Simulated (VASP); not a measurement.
# Ge in VASP: notebook

Aim: see how the results for Ge move with the level of theory and the settings. Levels: PBE+D3(BJ), HSE06+D3(BJ). Tasks: single point.

All numbers are computed with VASP 6.6.1; they aren't measurements. Logs are shortened: lines on timing, memory, paths and dates and some standing lists are left out, and cuts for length are marked.

### Step 1. The cell of the first run

The cell holds a slab with vacuum, 2 atoms: a = 4.022 Å, b = 4.022 Å, c = 28.000 Å, α = 90.00°, β = 90.00°, γ = 120.00°.

### Step 2. Single point, PBE+D3(BJ)

INCAR

```
SYSTEM = Ge
PREC = Accurate
ENCUT = 410
EDIFF = 1E-6
ISMEAR = 0
SIGMA = 0.1
LREAL = .FALSE.
LASPH = .TRUE.
NELM = 120
ALGO = Normal
ISIF = 2
LWAVE = .FALSE.
LCHARG = .FALSE.
LDIPOL = .TRUE.
IDIPOL = 3
DIPOL = 0.5 0.5 0.500
GGA = PE
IVDW = 12
NBANDS = 21
GGA_COMPAT = .FALSE.
NELMDL = -8
```

KPOINTS

```
regular mesh
0
G
  12 12 1
  0 0 0
```

POSCAR

```
Ge
1.0
    4.0223791392      0.0000000000      0.0000000000
   -2.0111895696      3.4834825182      0.0000000000
    0.0000000000      0.0000000000     28.0000000000
Ge
2
Direct
    0.3333333333      0.6666666667      0.5122141777
    0.6666666667      0.3333333333      0.4877858223
```

Potentials or basis: VASP PAW PBE potentials, release 64 (Ge_d).

Launch:

```bash
cat potpaw_PBE.64/Ge_d/POTCAR > POTCAR
mpirun -np 1 vasp_std > vasp.out
```

OUTCAR:

```text
SYSTEM = Ge
   PREC = Accurate
   ENCUT = 410
   EDIFF = 1E-6
   ISMEAR = 0
   LREAL = .FALSE.
   LASPH = .TRUE.
   NELM = 120
   ISIF = 2
   GGA = PE
   IVDW = 12
   NELMDL = -8
 IVDW          = 12

 ion  position               nearest neighbor table
   1  0.333  0.667  0.512-   2 2.42   2 2.42   2 2.42
   2  0.667  0.333  0.488-   1 2.42   1 2.42   1 2.42

  LATTYP: Found a hexagonal cell.
 ALAT       =     4.0223791392
 C/A-ratio  =     6.9610543987

  Lattice vectors:

 A1 = (   4.0223791392,   0.0000000000,   0.0000000000)
 A2 = (  -2.0111895696,   3.4834825182,   0.0000000000)
 A3 = (   0.0000000000,   0.0000000000,  28.0000000000)

Analysis of symmetry for initial positions (statically):
=====================================================================
 Subroutine PRICEL returns:
 Original cell was already a primitive cell.

 Routine SETGRP: Setting up the symmetry group for a
 hexagonal supercell.

 Subroutine GETGRP returns: Found 12 space group operations
 (whereof 12 operations were pure point group operations)
 out of a pool of 24 trial point group operations.

The static configuration has the point symmetry D_3d.

Analysis of symmetry for dynamics (positions and initial velocities):
=====================================================================
 Subroutine PRICEL returns:
 Original cell was already a primitive cell.

 Routine SETGRP: Setting up the symmetry group for a
 hexagonal supercell.

 Subroutine GETGRP returns: Found 12 space group operations
 (whereof 12 operations were pure point group operations)
 out of a pool of 24 trial point group operations.

The dynamic configuration has the point symmetry D_3d.

 Subroutine INISYM returns: Found 12 space group operations
 (whereof 12 operations are pure point group operations),
 and found     1 'primitive' translations

----------------------------------------------------------------------------------------

                                     Primitive cell

  volume of cell :     392.3328

  direct lattice vectors                    reciprocal lattice vectors
     4.022379139  0.000000000  0.000000000     0.248609086  0.143534523  0.000000000
    -2.011189570  3.483482518  0.000000000     0.000000000  0.287069045  0.000000000
     0.000000000  0.000000000 28.000000000     0.000000000  0.000000000  0.035714286

  length of vectors
     4.022379139  4.022379139 28.000000000     0.287069045  0.287069045  0.035714286

  position of ions in fractional coordinates (direct lattice)
     0.333333333  0.666666667  0.512214178
     0.666666667  0.333333333  0.487785822

  ion indices of the primitive-cell ions
   primitive index   ion index
                 1           1
                 2           2

----------------------------------------------------------------------------------------

 KPOINTS: regular mesh

Automatic generation of k-mesh.
 Grid dimensions read from file:
 generate k-points for:   12   12    1

 Generating k-lattice:

  Cartesian coordinates                     Fractional coordinates (reciprocal lattice)
     0.020717424  0.011961210  0.000000000     0.083333333  0.000000000  0.000000000
     0.000000000  0.023922420  0.000000000     0.000000000  0.083333333  0.000000000
     0.000000000  0.000000000  0.035714286     0.000000000  0.000000000  1.000000000

  Length of vectors
     0.023922420  0.023922420  0.035714286

  Shift w.r.t. Gamma in fractional coordinates (k-lattice)
     0.000000000  0.000000000  0.000000000

 Subroutine IBZKPT returns following result:
 ===========================================

 Found     19 irreducible k-points:

 Following reciprocal coordinates:
            Coordinates               Weight
  0.000000  0.000000  0.000000      1.000000
  0.083333  0.000000  0.000000      6.000000
  0.166667 -0.000000  0.000000      6.000000
  0.250000  0.000000  0.000000      6.000000
  0.333333 -0.000000  0.000000      6.000000
  0.416667  0.000000  0.000000      6.000000
[... 11 lines left out ...]
  0.333333  0.250000  0.000000     12.000000
  0.333333  0.333333  0.000000      2.000000
   k-points           NKPTS =     19   k-points in BZ     NKDIM =     19   number of bands    NBANDS=     21
   number of dos      NEDOS =    301   number of ions     NIONS =      2
   total plane-waves  NPLWV = 150528
   dimension x,y,z NGX =    28 NGY =   28 NGZ =  192
   dimension x,y,z NGXF=    56 NGYF=   56 NGZF=  384
   ions per type =               2
   NGX,Y,Z   is equivalent  to a cutoff of  11.57, 11.57, 11.40 a.u.
   NGXF,Y,Z  is equivalent  to a cutoff of  23.14, 23.14, 22.80 a.u.
 SYSTEM =  Ge
   PREC   = accura    normal or accurate (medium, high low for compatibility)
   ISTART =      0    job   : 0-new  1-cont  2-samecut
   ICHARG =      2    charge: 1-file 2-atom 10-const
   ISPIN  =      1    spin polarized calculation?
   LNONCOLLINEAR =      F non collinear calculations
   LSORBIT =      F    spin-orbit coupling
   LASPH  =      T    aspherical Exc in radial PAW
   ENCUT  =  410.0 eV  30.13 Ry    5.49 a.u.   6.64  6.64 46.23*2*pi/ulx,y,z
   NELM   =    120;   NELMIN=  2; NELMDL= -8     # of ELM steps
   EDIFF  = 0.1E-05   stopping-criterion for ELM
   LREAL  =      F    real-space projection
   EDIFFG = 0.1E-04   stopping-criterion for IOM
   NSW    =      0    number of steps for IOM
   IBRION =     -1    ionic relax: 0-MD 1-quasi-New 2-CG
   NFREE  =      0    steps in history (QN), initial steepest desc. (CG)
   ISIF   =      2    stress and relaxation
   ISYM   =      2    0-nonsym 1-usesym 2-fastsym
   POTIM  = 0.5000    time-step for ionic-motion
   TEBEG  =    0.0;   TEEND  =   0.0 temperature during run
   PSTRESS=    0.0 pullay stress
   NELECT =      28.0000    total number of electrons
   NUPDOWN=      -1.0000    fix difference up-down
   EMIN   =  10.00;   EMAX   =-10.00  energy-range for DOS
   EFERMI =   0.00;   METHOD = LEGACY
   ISMEAR =     0;   SIGMA  =   0.10  broadening in eV -4-tet -1-fermi 0-gaus
   EFERMI_NEDOS =   21; number of points for ismear=-14 and -15
   IALGO  =     38    algorithm
   IMIX   =      4    mixing-type and parameters
     AMIX     =   0.40;   BMIX     =  1.00
     AMIX_MAG =   1.60;   BMIX_MAG =  1.00
  volume/ion in A,a.u.               =     196.17      1323.80
  Fermi-wavevector in a.u.,A,eV,Ry     =   0.679062  1.283241  6.273985  0.461125
  Thomas-Fermi vector in A             =   1.757149
   LORBIT       =      0    0 simple, 1 ext, 2 COOP (PROOUT), +10 PAW based schemes
   GGA     = PE    functional components
   LHFCALC =     F    Hartree Fock is set to
   AEXX    =    0.0000 exact exchange contribution
   IVDW    =    12    specifies the selected vdW correction
   LEPSILON=     F    determine dielectric tensor
   LRPA    =     F    only Hartree local field effects (RPA)
 non-spin polarized calculation
 Gauss-broadening in eV      SIGMA  =   0.10
  energy-cutoff  :      410.00
  volume of cell :      392.33
 maximum number of plane-waves:      7497
 NGX is ok and might be reduce to    28

 number of electron      28.0000013 magnetization

 dipolmoment           0.000000      0.000000      0.000000 electrons x Angstroem

 Free energy of the ion-electron system (eV)
  ---------------------------------------------------
  ext. energy  EPLUGINS =         0.00000000
  ---------------------------------------------------
  free energy    TOTEN  =        -8.07652944 eV

  energy without entropy =       -8.07496224  energy(sigma->0) =       -8.07574584

 E-fermi :  -3.4090     XC(G=0):  -1.6572

 val. band max:       -3.4090171406   @ k =   0.3333   0.3333   0.0000
 cond. band min:      -3.4090171136   @ k =   0.3333   0.3333   0.0000
 fundamental gap:      0.0000000270
 Fermi energy:        -3.4090171271

 k-point     1 :       0.0000    0.0000    0.0000
  band No.  band energies     occupation
      1     -27.9123      2.00000
      2     -27.9123      2.00000
      3     -27.8620      2.00000
      4     -27.8620      2.00000
      5     -27.8597      2.00000
      6     -27.7911      2.00000
[... 13 lines left out ...]
     20       1.0325      0.00000
     21       1.4931      0.00000

 k-point     2 :       0.0833    0.0000    0.0000
  band No.  band energies     occupation
      1     -27.9163      2.00000
      2     -27.9152      2.00000
      3     -27.8707      2.00000
      4     -27.8579      2.00000
      5     -27.8483      2.00000
      6     -27.7866      2.00000
[... 13 lines left out ...]
     20       1.1144      0.00000
     21       1.4720      0.00000

 k-point     3 :       0.1667   -0.0000    0.0000
  band No.  band energies     occupation
      1     -27.9240      2.00000
      2     -27.9211      2.00000
      3     -27.8799      2.00000
      4     -27.8487      2.00000
      5     -27.8354      2.00000
      6     -27.7743      2.00000
[... 13 lines left out ...]
     20       1.5366      0.00000
     21       1.6484      0.00000

 k-point     4 :       0.2500    0.0000    0.0000
  band No.  band energies     occupation
      1     -27.9299      2.00000
      2     -27.9266      2.00000
      3     -27.8897      2.00000
      4     -27.8392      2.00000
      5     -27.8261      2.00000
      6     -27.7568      2.00000
[... 13 lines left out ...]
     20       2.2646      0.00000
     21       2.2937      0.00000

 k-point     5 :       0.3333   -0.0000    0.0000
  band No.  band energies     occupation
      1     -27.9318      2.00000
      2     -27.9302      2.00000
      3     -27.8998      2.00000
      4     -27.8321      2.00000
      5     -27.8219      2.00000
      6     -27.7416      2.00000
[... 13 lines left out ...]
     20       2.8504      0.00000
     21       2.9839      0.00000
[... 262 lines left out ...]
     20       4.0912      0.00000
     21       4.2620      0.00000

 k-point    17 :       0.2500    0.2500    0.0000
  band No.  band energies     occupation
      1     -27.9492      2.00000
      2     -27.9238      2.00000
      3     -27.9103      2.00000
      4     -27.8278      2.00000
      5     -27.7791      2.00000
      6     -27.7555      2.00000
[... 13 lines left out ...]
     20       3.1865      0.00000
     21       3.3970      0.00000

 k-point    18 :       0.3333    0.2500    0.0000
  band No.  band energies     occupation
      1     -27.9535      2.00000
      2     -27.9207      2.00000
      3     -27.9154      2.00000
      4     -27.8221      2.00000
      5     -27.7736      2.00000
      6     -27.7530      2.00000
[... 13 lines left out ...]
     20       3.7043      0.00000
     21       4.0319      0.00000

 k-point    19 :       0.3333    0.3333    0.0000
  band No.  band energies     occupation
      1     -27.9563      2.00000
      2     -27.9182      2.00000
      3     -27.9182      2.00000
      4     -27.8196      2.00000
      5     -27.7557      2.00000
      6     -27.7557      2.00000
[... 13 lines left out ...]
     20       3.4723      0.00000
     21       3.6704      0.00000

------------------------ aborting loop because EDIFF is reached ----------------------------------------

 vacuum level on the upper side and lower side of the slab       (xc-potential included)        -0.008        -0.008

 Edisp (eV)   -0.30838

 E8    (eV) :    -0.1476

  FORCE on cell =-STRESS in cart. coord.  units (eV):
  Direction    XX          YY          ZZ          XY          YZ          ZX
  --------------------------------------------------------------------------------------
  -------------------------------------------------------------------------------------
  Total      -0.13179    -0.13179    -0.11168     0.00000    -0.00000     0.00000
  in kB      -0.53818    -0.53818    -0.45608     0.00000    -0.00000     0.00000
  external pressure =       -0.51 kB  Pullay stress =        0.00 kB

 VOLUME and BASIS-vectors are now :
 -----------------------------------------------------------------------------
  energy-cutoff  :      410.00
  volume of cell :      392.33
      direct lattice vectors                 reciprocal lattice vectors
     4.022379139  0.000000000  0.000000000     0.248609086  0.143534523  0.000000000
    -2.011189570  3.483482518  0.000000000     0.000000000  0.287069045  0.000000000
     0.000000000  0.000000000 28.000000000     0.000000000  0.000000000  0.035714286

 POSITION                                       TOTAL-FORCE (eV/Angst)
 -----------------------------------------------------------------------------------
     -0.00000      2.32232     14.34200         0.000000     -0.000000      0.002471
      2.01119      1.16116     13.65800        -0.000000      0.000000     -0.002471
 -----------------------------------------------------------------------------------
    total drift:                               -0.000000      0.000000      0.000000

  FREE ENERGIE OF THE ION-ELECTRON SYSTEM (eV)
  ---------------------------------------------------
  free  energy   TOTEN  =        -8.3849099389 eV

  energy  without entropy=       -8.3833427456  energy(sigma->0) =       -8.38412634

 vacuum level on the upper side and lower side of the slab         1.048         1.048
```

Wall time 3.1 min (1 thread of Intel Xeon (Emerald Rapids), shared host); peak memory 0.42 GiB.

What came out:

- Free energy: -8.3849 eV
- Band gap on the k mesh: zero (filled and empty bands touch)
- Dispersion energy per atom: -0.154 eV

Forces on the atoms (eV/Å):
```
Ge   0.000  0.000  0.002
Ge   0.000  0.000 -0.002
```

Levels at points of the mesh, in eV from the Fermi level:
| k point | band 10 | band 11 | band 12 | band 13 | band 14 | band 15 | band 16 | band 17 | band 18 | band 19 |
| --- | --- | --- | --- | --- | --- | --- | --- | --- | --- | --- |
| (0.00, 0.00, 0.00) | -24.23 | -11.31 | -3.53 | -0.45 | -0.45 | 0.58 | 2.30 | 3.91 | 3.91 | 4.23 |
| (0.50, 0.00, 0.00) | -24.17 | -9.26 | -7.41 | -2.00 | -1.16 | 0.69 | 1.67 | 5.46 | 6.35 | 6.98 |

### Step 3. Single point, HSE06+D3(BJ)

POSCAR

```
Ge
1.0
    4.0223792255      0.0000000000      0.0000000000
   -2.0111896128      3.4834825929      0.0000000000
    0.0000000000      0.0000000000     28.0000000000
Ge
2
Direct
    0.3333333333      0.6666666667      0.5122141668
    0.6666666667      0.3333333333      0.4877858332
```

INCAR.step1

```
  PREC = Accurate
  ENCUT = 520
  EDIFF = 1E-5
  ISMEAR = 0
  SIGMA = 0.1
  LREAL = F
  LASPH = T
  NELM = 60
  ALGO = Normal
  ISIF = 2
  LWAVE = T
  LCHARG = F
  LDIPOL = T
  IDIPOL = 3
  DIPOL = 0.5 0.5 0.500
  NBANDS = 21
  GGA = PE
```

INCAR.step2

```
  PREC = Accurate
  ENCUT = 520
  EDIFF = 1E-6
  ISMEAR = 0
  SIGMA = 0.1
  LREAL = F
  LASPH = T
  NELM = 60
  ALGO = Normal
  ISIF = 2
  LWAVE = F
  LCHARG = F
  LDIPOL = T
  IDIPOL = 3
  DIPOL = 0.5 0.5 0.500
  GGA = PE
  LHFCALC = T
  HFSCREEN = 0.2079
  PRECFOCK = Normal
  IVDW = 12
  VDW_S6 = 1.0
  VDW_S8 = 2.31
  VDW_A1 = 0.383
  VDW_A2 = 5.685
  NBANDS = 21
  ISTART = 1
```

KPOINTS

```
Automatic mesh
0
Gamma
  6 6 1
```

Potentials or basis: VASP PAW PBE potentials, release 64 (Ge_d).

Launch:

```bash
cat potpaw_PBE.64/Ge_d/POTCAR > POTCAR
cp INCAR.step1 INCAR
mpirun -np 1 vasp_std > vasp.out
cp INCAR.step2 INCAR
mpirun -np 1 vasp_std > vasp.out
```

OUTCAR:

```text
PREC = Accurate
   ENCUT = 520
   EDIFF = 1E-6
   ISMEAR = 0
   LREAL = F
   LASPH = T
   NELM = 60
   ISIF = 2
   GGA = PE
   LHFCALC = T
   HFSCREEN = 0.2079
   PRECFOCK = Normal
   IVDW = 12
   ISTART = 1
 IVDW          = 12

 ion  position               nearest neighbor table
   1  0.333  0.667  0.512-   2 2.42   2 2.42   2 2.42
   2  0.667  0.333  0.488-   1 2.42   1 2.42   1 2.42

  LATTYP: Found a hexagonal cell.
 ALAT       =     4.0223792255
 C/A-ratio  =     6.9610542493

[... 351 lines left out ...]

 Edisp (eV)   -0.37065

 E8    (eV) :    -0.2564

  FORCE on cell =-STRESS in cart. coord.  units (eV):
  Direction    XX          YY          ZZ          XY          YZ          ZX
  --------------------------------------------------------------------------------------
  -------------------------------------------------------------------------------------
  Total      -0.88877    -0.88877    -0.14996     0.00000     0.00000     0.00000
  in kB      -3.62949    -3.62949    -0.61240     0.00000     0.00000     0.00000
  external pressure =       -2.62 kB  Pullay stress =        0.00 kB

 VOLUME and BASIS-vectors are now :
 -----------------------------------------------------------------------------
  energy-cutoff  :      520.00
  volume of cell :      392.33
      direct lattice vectors                 reciprocal lattice vectors
     4.022379225  0.000000000  0.000000000     0.248609080  0.143534519  0.000000000
    -2.011189613  3.483482593  0.000000000     0.000000000  0.287069039  0.000000000
     0.000000000  0.000000000 28.000000000     0.000000000  0.000000000  0.035714286

 POSITION                                       TOTAL-FORCE (eV/Angst)
 -----------------------------------------------------------------------------------
     -0.00000      2.32232     14.34200        -0.000000      0.000000     -0.176188
      2.01119      1.16116     13.65800         0.000000     -0.000000      0.176188
 -----------------------------------------------------------------------------------
    total drift:                               -0.000000      0.000000      0.000000

  FREE ENERGIE OF THE ION-ELECTRON SYSTEM (eV)
  ---------------------------------------------------
  free  energy   TOTEN  =        -9.8656678566 eV

  energy  without entropy=       -9.8593990834  energy(sigma->0) =       -9.86253347

 vacuum level on the upper side and lower side of the slab         1.057         1.057
```

OSZICAR.step1:

```text
N       E                     dE             d eps       ncg     rms          rms(c)
DAV:   1     0.157173656334E+03    0.15717E+03   -0.13823E+04   350   0.130E+03
DAV:   2     0.906680665473E+01   -0.14811E+03   -0.14380E+03   384   0.254E+02
DAV:   3    -0.743423611930E+01   -0.16501E+02   -0.16460E+02   371   0.107E+02
[... 11 lines left out ...]
DAV:  15    -0.804109821644E+01   -0.13558E-03   -0.10272E-05   243   0.108E-02    0.270E-03
DAV:  16    -0.804113939660E+01   -0.41180E-04   -0.20536E-06   281   0.146E-02    0.746E-04
DAV:  17    -0.804116862650E+01   -0.29230E-04   -0.14142E-06   273   0.492E-03    0.786E-04
DAV:  18    -0.804117942407E+01   -0.10798E-04   -0.38289E-07   255   0.617E-03    0.314E-04
DAV:  19    -0.804118625652E+01   -0.68324E-05   -0.21369E-07   258   0.403E-03
   1 F= -.80411863E+01 E0= -.80380519E+01  d E =-.626877E-02
```

It took 2 h on 1 thread of Oxide Virtual Turin-like, shared host; peak memory 0.61 GiB.

Results:

* Free energy: -9.8657 eV
* Largest force: 0.176 eV/Å
* Band gap on the k mesh: zero (filled and empty bands touch)
* Dispersion energy per atom: -0.185 eV

Forces in eV/Å, atoms in the order of the input:
```
Ge   0.000  0.000 -0.176
Ge   0.000  0.000  0.176
```

Levels at points of the mesh, in eV from the Fermi level:
```
           k point  band 11  band 12  band 13  band 14  band 15  band 16  band 17  band 18
(0.00, 0.00, 0.00)   -12.75    -4.05    -0.81    -0.81     1.01     2.59     4.36     4.36
(0.50, 0.00, 0.00)   -10.44    -8.38    -2.50    -1.37     0.84     1.98     5.79     6.61
```

Caveat: the PAW data sets were made with another functional, which shifts forces and pressure a little.
